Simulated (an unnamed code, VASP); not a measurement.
## Zr2SiC2 in VASP and in the unnamed code

The input INCAR:

```
SYSTEM = Zr2SiC2
PREC     = Accurate       ! precision mode
ENCUT    = 600            ! plane-wave cutoff, eV
EDIFF    = 1E-6           ! SCF threshold, eV
ISMEAR   = 0              ! smearing method
SIGMA    = 0.1            ! smearing width, eV
LREAL    = .FALSE.        ! projectors in reciprocal space
LASPH    = .TRUE.         ! aspherical terms in the spheres
NELM     = 200            ! most SCF steps
ALGO     = Normal         ! electronic algorithm
ISIF     = 2              ! what is computed and relaxed
LWAVE    = .FALSE.        ! write WAVECAR
LCHARG   = .FALSE.        ! write CHGCAR
ISPIN    = 2              ! spin polarisation
MAGMOM   = 1 1 0 0 0      ! initial moments
LORBIT   = 11             ! projections on sites
LMAXMIX  = 4              ! l up to which the mixer works
GGA      = PE             ! functional
NBANDS   = 30             ! bands
GGA_COMPAT= .FALSE.
```

Contents of KPOINTS:

```
Automatic mesh
0
G
  6 6 4
  0 0 0
```

File POSCAR:

```
Zr2SiC2
1.0
    3.9021998986      0.0000000000      0.0000000000
   -1.8676848885      3.4789170658      0.0000000000
   -0.1449588972     -2.1880840698      5.8008763350
Zr Si C
2 1 2
Direct
    0.2289926268      0.4543888378      0.1999469449
    0.7561215895      0.5516821097      0.8000976047
    0.0544520879      0.9774329037      0.5008413733
    0.0863045179      0.2223717893      0.8176751297
    0.8741291779      0.7941243594      0.1814389473
```

Input for the unnamed code:

```yaml
crystal:
  lattice:
    - [3.9021998986, 0.0, 0.0]
    - [-1.8676848885, 3.4789170658, 0.0]
    - [-0.1449588972, -2.1880840698, 5.800876335]
  atoms:
    - { symbol: Zr, position: [0.2289926268, 0.4543888378, 0.1999469449], spin: 1.0 }
    - { symbol: Zr, position: [0.7561215895, 0.5516821097, 0.8000976047], spin: 1.0 }
    - { symbol: Si, position: [0.0544520879, 0.9774329037, 0.5008413733] }
    - { symbol: C, position: [0.0863045179, 0.2223717893, 0.8176751297] }
    - { symbol: C, position: [0.8741291779, 0.7941243594, 0.1814389473] }
basis:
  ecutwfc: 420
kpoints:
  mp_grid: { grid: [6, 6, 4] }
hamiltonian:
  xc: pbe
scf:
  occupations: { method: gaussian, width: 0.1 }
  lower_state_search: "off"
output:
  forces: true
  stress: true
  eigenvalues: true
  populations: true
magnetization:
  spin_polarized: true
```

Change from the starting cell: the structure that the rattled cell fell into.

Alike in both runs: task single point; functional PBE; k mesh 6 × 6 × 4; occupations gaussian, width 0.1 eV; collinear spin.

|  | VASP | unnamed code |
| --- | --- | --- |
| version | VASP 6.6.1 | unnamed code |
| potentials or method | VASP PAW PBE potentials, release 64 (Zr_sv, Si, C) | scalar-relativistic, plane waves, PAW |
| plane-wave cutoff (eV) | 600 | 420 |
| valence electrons in the cell | 36 | 36 |

VASP gave:

```
gap on the k mesh at the Fermi level (eV)                     : none
pressure (GPa)                                                : 0.1
traceless stress, the component that is largest in VASP (GPa) : 0.12
rms of the force components (eV/Å)                            : 0.011
net moment per atom (μB)                                      : 0.00
```

Q: Estimate the unnamed code's values.

A: gap on the k mesh at the Fermi level (eV): none; pressure (GPa): 0.0; traceless stress, the component that is largest in VASP (GPa): 0.12; rms of the force components (eV/Å): 0.010; net moment per atom (μB): 0.00.

Atom by atom the forces differ by 0.004 eV/Å (rms over components). A gap of «none» marks a metal or a gap that the smearing closes. With one functional, cell and mesh, what is left measures potentials, basis and numerics. The unnamed code's warnings: seeded moment not kept.

How long it took:

- unnamed code: 38 s of wall time on 1 thread of an Arm Neoverse V2, started by `dft run input.yaml --threads 1 --pin off --max-ram 2560MiB --backend cpu --events-out ev --progress --plain --runs-dir out`.

Each run was timed once on a host shared with other jobs, which can slow it. A run may also have computed things that aren't shown. The unnamed code was a development build. These times show the scale of the cost.
